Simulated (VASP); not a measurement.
# MgO in VASP: a series of runs

MgO is run at these levels: PBE+D3(BJ); tasks: single point.

Program: VASP 6.6.1. These are calculated values, not measurements. Logs are shortened: lines on timing, memory, paths and dates and some standing lists are left out, and cuts for length are marked.

### 1 The cell of the first run

The cell holds a slab with vacuum, 2 atoms: a = 3.299 Å, b = 3.299 Å, c = 28.000 Å, α = 90.00°, β = 90.00°, γ = 120.00°.

### 2 Single point, PBE+D3(BJ)

Input file INCAR:

```
SYSTEM = MgO
PREC = Accurate
ENCUT = 520
EDIFF = 1E-6
ISMEAR = 0
SIGMA = 0.02
LREAL = .FALSE.
LASPH = .TRUE.
NELM = 120
ALGO = Normal
ISIF = 2
LWAVE = .FALSE.
LCHARG = .FALSE.
LDIPOL = .TRUE.
IDIPOL = 3
DIPOL = 0.5 0.5 0.500
GGA = PE
IVDW = 12
NBANDS = 11
GGA_COMPAT = .FALSE.
NELMDL = -8
```

Input file KPOINTS:

```
regular mesh
0
G
  9 9 1
  0 0 0
```

Input file POSCAR:

```
MgO
1.0
    3.2990000000      0.0000000000      0.0000000000
   -1.6495000000      2.8570178071      0.0000000000
    0.0000000000      0.0000000000     28.0000000000
Mg O
1 1
Direct
    0.3333333333      0.6666666667      0.5076607143
    0.6666666667      0.3333333333      0.4923392857
```

Potentials or basis: VASP PAW PBE potentials, release 64 (Mg, O).

Command:

```bash
cat potpaw_PBE.64/Mg/POTCAR potpaw_PBE.64/O/POTCAR > POTCAR
mpirun -np 1 vasp_std > vasp.out
```

OUTCAR:

```text
SYSTEM = MgO
   PREC = Accurate
   ENCUT = 520
   EDIFF = 1E-6
   ISMEAR = 0
   LREAL = .FALSE.
   LASPH = .TRUE.
   NELM = 120
   ISIF = 2
   GGA = PE
   IVDW = 12
   NELMDL = -8
 IVDW          = 12

 ion  position               nearest neighbor table
   1  0.333  0.667  0.508-   2 1.95   2 1.95   2 1.95
   2  0.667  0.333  0.492-   1 1.95   1 1.95   1 1.95

  LATTYP: Found a hexagonal cell.
 ALAT       =     3.2990000000
 C/A-ratio  =     8.4874204304

  Lattice vectors:

 A1 = (   3.2990000000,   0.0000000000,   0.0000000000)
 A2 = (  -1.6495000000,   2.8570178071,   0.0000000000)
 A3 = (   0.0000000000,   0.0000000000,  28.0000000000)

Analysis of symmetry for initial positions (statically):
=====================================================================
 Subroutine PRICEL returns:
 Original cell was already a primitive cell.

 Routine SETGRP: Setting up the symmetry group for a
 hexagonal supercell.

 Subroutine GETGRP returns: Found  6 space group operations
 (whereof  6 operations were pure point group operations)
 out of a pool of 24 trial point group operations.

The static configuration has the point symmetry C_3v.

Analysis of symmetry for dynamics (positions and initial velocities):
=====================================================================
 Subroutine PRICEL returns:
 Original cell was already a primitive cell.

 Routine SETGRP: Setting up the symmetry group for a
 hexagonal supercell.

 Subroutine GETGRP returns: Found  6 space group operations
 (whereof  6 operations were pure point group operations)
 out of a pool of 24 trial point group operations.

The dynamic configuration has the point symmetry C_3v.

 Subroutine INISYM returns: Found  6 space group operations
 (whereof  6 operations are pure point group operations),
 and found     1 'primitive' translations

----------------------------------------------------------------------------------------

                                     Primitive cell

  volume of cell :     263.9084

  direct lattice vectors                    reciprocal lattice vectors
     3.299000000  0.000000000  0.000000000     0.303122158  0.175007660  0.000000000
    -1.649500000  2.857017807  0.000000000     0.000000000  0.350015319  0.000000000
     0.000000000  0.000000000 28.000000000     0.000000000  0.000000000  0.035714286

  length of vectors
     3.299000000  3.299000000 28.000000000     0.350015319  0.350015319  0.035714286

  position of ions in fractional coordinates (direct lattice)
     0.333333333  0.666666667  0.507660714
     0.666666667  0.333333333  0.492339286

  ion indices of the primitive-cell ions
   primitive index   ion index
                 1           1
                 2           2

----------------------------------------------------------------------------------------

 KPOINTS: regular mesh

Automatic generation of k-mesh.
 Grid dimensions read from file:
 generate k-points for:    9    9    1

 Generating k-lattice:

  Cartesian coordinates                     Fractional coordinates (reciprocal lattice)
     0.033680240  0.019445296  0.000000000     0.111111111  0.000000000  0.000000000
     0.000000000  0.038890591  0.000000000     0.000000000  0.111111111  0.000000000
     0.000000000  0.000000000  0.035714286     0.000000000  0.000000000  1.000000000

  Length of vectors
     0.038890591  0.038890591  0.035714286

  Shift w.r.t. Gamma in fractional coordinates (k-lattice)
     0.000000000  0.000000000  0.000000000

 Subroutine IBZKPT returns following result:
 ===========================================

 Found     12 irreducible k-points:

 Following reciprocal coordinates:
            Coordinates               Weight
  0.000000  0.000000  0.000000      1.000000
  0.111111 -0.000000  0.000000      6.000000
  0.222222 -0.000000  0.000000      6.000000
  0.333333 -0.000000  0.000000      6.000000
  0.444444 -0.000000  0.000000      6.000000
  0.111111  0.111111  0.000000      6.000000
  0.222222  0.111111  0.000000     12.000000
  0.333333  0.111111  0.000000     12.000000
  0.444444  0.111111  0.000000      6.000000
  0.222222  0.222222  0.000000      6.000000
  0.333333  0.222222  0.000000     12.000000
  0.333333  0.333333  0.000000      2.000000
   k-points           NKPTS =     12   k-points in BZ     NKDIM =     12   number of bands    NBANDS=     11
   number of dos      NEDOS =    301   number of ions     NIONS =      2
   total plane-waves  NPLWV = 164640
   dimension x,y,z NGX =    28 NGY =   28 NGZ =  210
   dimension x,y,z NGXF=    56 NGYF=   56 NGZF=  420
   ions per type =               1   1
   NGX,Y,Z   is equivalent  to a cutoff of  14.11, 14.11, 12.47 a.u.
   NGXF,Y,Z  is equivalent  to a cutoff of  28.22, 28.22, 24.94 a.u.
 SYSTEM =  MgO
   PREC   = accura    normal or accurate (medium, high low for compatibility)
   ISTART =      0    job   : 0-new  1-cont  2-samecut
   ICHARG =      2    charge: 1-file 2-atom 10-const
   ISPIN  =      1    spin polarized calculation?
   LNONCOLLINEAR =      F non collinear calculations
   LSORBIT =      F    spin-orbit coupling
   LASPH  =      T    aspherical Exc in radial PAW
   ENCUT  =  520.0 eV  38.22 Ry    6.18 a.u.   6.13  6.13 52.06*2*pi/ulx,y,z
   NELM   =    120;   NELMIN=  2; NELMDL= -8     # of ELM steps
   EDIFF  = 0.1E-05   stopping-criterion for ELM
   LREAL  =      F    real-space projection
   EDIFFG = 0.1E-04   stopping-criterion for IOM
   NSW    =      0    number of steps for IOM
   IBRION =     -1    ionic relax: 0-MD 1-quasi-New 2-CG
   NFREE  =      0    steps in history (QN), initial steepest desc. (CG)
   ISIF   =      2    stress and relaxation
   ISYM   =      2    0-nonsym 1-usesym 2-fastsym
   POTIM  = 0.5000    time-step for ionic-motion
   TEBEG  =    0.0;   TEEND  =   0.0 temperature during run
   PSTRESS=    0.0 pullay stress
   NELECT =       8.0000    total number of electrons
   NUPDOWN=      -1.0000    fix difference up-down
   EMIN   =  10.00;   EMAX   =-10.00  energy-range for DOS
   EFERMI =   0.00;   METHOD = LEGACY
   ISMEAR =     0;   SIGMA  =   0.02  broadening in eV -4-tet -1-fermi 0-gaus
   EFERMI_NEDOS =   21; number of points for ismear=-14 and -15
   IALGO  =     38    algorithm
   IMIX   =      4    mixing-type and parameters
     AMIX     =   0.40;   BMIX     =  1.00
     AMIX_MAG =   1.60;   BMIX_MAG =  1.00
  volume/ion in A,a.u.               =     131.95       890.47
  Fermi-wavevector in a.u.,A,eV,Ry     =   0.510451  0.964612  3.545132  0.260560
  Thomas-Fermi vector in A             =   1.523459
   LORBIT       =      0    0 simple, 1 ext, 2 COOP (PROOUT), +10 PAW based schemes
   GGA     = PE    functional components
   LHFCALC =     F    Hartree Fock is set to
   AEXX    =    0.0000 exact exchange contribution
   IVDW    =    12    specifies the selected vdW correction
   LEPSILON=     F    determine dielectric tensor
   LRPA    =     F    only Hartree local field effects (RPA)
 non-spin polarized calculation
 Gauss-broadening in eV      SIGMA  =   0.02
  energy-cutoff  :      520.00
  volume of cell :      263.91
 maximum number of plane-waves:      7144
 NGX is ok and might be reduce to    28
   NGX = 13   NGY = 13   NGZ =105

 number of electron       7.9999999 magnetization

 dipolmoment           0.000000      0.000000     -0.189199 electrons x Angstroem

 Free energy of the ion-electron system (eV)
  ---------------------------------------------------
  ext. energy  EPLUGINS =         0.00000000
  ---------------------------------------------------
  free energy    TOTEN  =       -10.53005524 eV

  energy without entropy =      -10.53005524  energy(sigma->0) =      -10.53005524

 E-fermi :  -5.0287     XC(G=0):  -1.3992

 val. band max:       -5.1541151673   @ k =   0.3333   0.3333   0.0000
 cond. band min:      -2.9709659576   @ k =   0.0000   0.0000   0.0000
 fundamental gap:      2.1831492098
 Fermi energy:        -5.0287343977

 k-point     1 :       0.0000    0.0000    0.0000
  band No.  band energies     occupation
      1     -20.3777      2.00000
      2      -6.3571      2.00000
      3      -5.2326      2.00000
      4      -5.2326      2.00000
      5      -2.9710      0.00000
      6      -1.1399      0.00000
      7      -0.6145      0.00000
      8       0.3071      0.00000
      9       1.3096      0.00000
     10       2.0784      0.00000
     11       2.5453      0.00000

 k-point     2 :       0.1111   -0.0000    0.0000
  band No.  band energies     occupation
      1     -20.3343      2.00000
      2      -6.2776      2.00000
      3      -5.5298      2.00000
      4      -5.2666      2.00000
      5      -2.7249      0.00000
      6      -0.9014      0.00000
      7      -0.3698      0.00000
      8       0.5649      0.00000
      9       1.5595      0.00000
     10       2.2717      0.00000
     11       2.7820      0.00000

 k-point     3 :       0.2222   -0.0000    0.0000
  band No.  band energies     occupation
      1     -20.2223      2.00000
      2      -6.3653      2.00000
      3      -5.8155      2.00000
      4      -5.3508      2.00000
      5      -2.1185      0.00000
      6      -0.2108      0.00000
      7       0.3312      0.00000
      8       1.2930      0.00000
      9       2.2624      0.00000
     10       2.8445      0.00000
     11       3.4783      0.00000

 k-point     4 :       0.3333   -0.0000    0.0000
  band No.  band energies     occupation
      1     -20.0910      2.00000
      2      -6.8931      2.00000
      3      -5.5406      2.00000
      4      -5.4434      2.00000
      5      -1.2264      0.00000
      6       0.9118      0.00000
      7       1.4543      0.00000
      8       2.4275      0.00000
      9       3.0675      0.00000
     10       3.6828      0.00000
     11       4.1370      0.00000

 k-point     5 :       0.4444   -0.0000    0.0000
  band No.  band energies     occupation
      1     -20.0030      2.00000
      2      -7.2265      2.00000
      3      -5.5022      2.00000
      4      -5.3072      2.00000
      5      -0.0591      0.00000
      6       1.6829      0.00000
      7       2.4774      0.00000
      8       3.0063      0.00000
      9       3.9414      0.00000
     10       4.3769      0.00000
     11       4.7412      0.00000

 k-point     6 :       0.1111    0.1111    0.0000
  band No.  band energies     occupation
      1     -20.2565      2.00000
      2      -6.2538      2.00000
      3      -5.8101      2.00000
      4      -5.3540      2.00000
      5      -2.3073      0.00000
      6      -0.4382      0.00000
      7       0.1018      0.00000
      8       1.0571      0.00000
      9       2.0390      0.00000
     10       2.6558      0.00000
     11       3.2491      0.00000

 k-point     7 :       0.2222    0.1111    0.0000
  band No.  band energies     occupation
      1     -20.1346      2.00000
      2      -6.6524      2.00000
      3      -5.6459      2.00000
      4      -5.5067      2.00000
      5      -1.5681      0.00000
      6       0.4663      0.00000
      7       1.0108      0.00000
      8       1.9867      0.00000
      9       2.9064      0.00000
     10       3.4103      0.00000
     11       4.1541      0.00000

 k-point     8 :       0.3333    0.1111    0.0000
  band No.  band energies     occupation
      1     -20.0244      2.00000
      2      -7.0412      2.00000
      3      -5.6468      2.00000
      4      -5.3651      2.00000
      5      -0.5291      0.00000
      6       1.7982      0.00000
      7       2.3270      0.00000
      8       2.7065      0.00000
      9       3.3291      0.00000
     10       4.2447      0.00000
     11       4.6568      0.00000

 k-point     9 :       0.4444    0.1111    0.0000
  band No.  band energies     occupation
      1     -19.9800      2.00000
      2      -7.1864      2.00000
      3      -5.7003      2.00000
      4      -5.2458      2.00000
      5       0.5245      0.00000
      6       1.3318      0.00000
      7       3.5370      0.00000
      8       3.5994      0.00000
      9       4.0530      0.00000
     10       4.1381      0.00000
     11       4.8716      0.00000

 k-point    10 :       0.2222    0.2222    0.0000
  band No.  band energies     occupation
      1     -20.0332      2.00000
      2      -6.8729      2.00000
      3      -5.8236      2.00000
      4      -5.3904      2.00000
      5      -0.6832      0.00000
      6       1.5827      0.00000
      7       2.1233      0.00000
      8       3.0959      0.00000
      9       3.7028      0.00000
     10       3.9358      0.00000
     11       4.3700      0.00000

 k-point    11 :       0.3333    0.2222    0.0000
  band No.  band energies     occupation
      1     -19.9661      2.00000
      2      -6.9450      2.00000
      3      -6.0963      2.00000
      4      -5.2132      2.00000
      5       0.4951      0.00000
      6       2.2327      0.00000
      7       3.1274      0.00000
      8       3.6348      0.00000
      9       4.2415      0.00000
     10       4.7505      0.00000
     11       5.1004      0.00000

 k-point    12 :       0.3333    0.3333    0.0000
  band No.  band energies     occupation
      1     -19.9431      2.00000
      2      -6.6461      2.00000
      3      -6.5425      2.00000
      4      -5.1541      2.00000
      5       1.4784      0.00000
      6       1.8370      0.00000
      7       3.1801      0.00000
      8       4.8412      0.00000
      9       4.9268      0.00000
     10       5.0646      0.00000
     11       5.3846      0.00000

------------------------ aborting loop because EDIFF is reached ----------------------------------------

 vacuum level on the upper side and lower side of the slab       (xc-potential included)        -1.836         1.769

 Edisp (eV)   -0.15933

 E8    (eV) :    -0.0664

  FORCE on cell =-STRESS in cart. coord.  units (eV):
  Direction    XX          YY          ZZ          XY          YZ          ZX
  --------------------------------------------------------------------------------------
  -------------------------------------------------------------------------------------
  Total      -0.79235    -0.79235    -0.90720     0.00000     0.00000     0.00000
  in kB      -4.81035    -4.81035    -5.50756     0.00000     0.00000     0.00000
  external pressure =       -5.04 kB  Pullay stress =        0.00 kB

 VOLUME and BASIS-vectors are now :
 -----------------------------------------------------------------------------
  energy-cutoff  :      520.00
  volume of cell :      263.91
      direct lattice vectors                 reciprocal lattice vectors
     3.299000000  0.000000000  0.000000000     0.303122158  0.175007660  0.000000000
    -1.649500000  2.857017807  0.000000000     0.000000000  0.350015319  0.000000000
     0.000000000  0.000000000 28.000000000     0.000000000  0.000000000  0.035714286

 POSITION                                       TOTAL-FORCE (eV/Angst)
 -----------------------------------------------------------------------------------
     -0.00000      1.90468     14.21450         0.000000      0.000000     -2.092508
      1.64950      0.95234     13.78550        -0.000000     -0.000000      2.092508
 -----------------------------------------------------------------------------------
    total drift:                               -0.000000      0.000000     -0.000382

  FREE ENERGIE OF THE ION-ELECTRON SYSTEM (eV)
  ---------------------------------------------------
  free  energy   TOTEN  =       -10.6893864393 eV

  energy  without entropy=      -10.6893864393  energy(sigma->0) =      -10.68938644

 vacuum level on the upper side and lower side of the slab        -1.270         2.384
```

Run time: 2.6 min. Hardware: 1 thread of Intel Xeon 8259CL, shared host; peak memory 0.42 GiB.

Results:

* Free energy: -10.6894 eV
* Largest force: 2.093 eV/Å
* Band gap on the k mesh: 2.18 eV (least direct gap 2.26 eV)
* Dispersion energy per atom: -0.080 eV

Forces on the atoms (eV/Å):
```
Mg   0.000  0.000 -2.093
O    0.000  0.000  2.093
```

Levels at points of the mesh, in eV from the valence-band top:
| k point | band 1 | band 2 | band 3 | band 4 | band 5 | band 6 | band 7 | band 8 | band 9 |
| --- | --- | --- | --- | --- | --- | --- | --- | --- | --- |
| (0.00, 0.00, 0.00) | -15.22 | -1.20 | -0.08 | -0.08 | 2.18 | 4.01 | 4.54 | 5.46 | 6.46 |

[end of part 1 of 2]
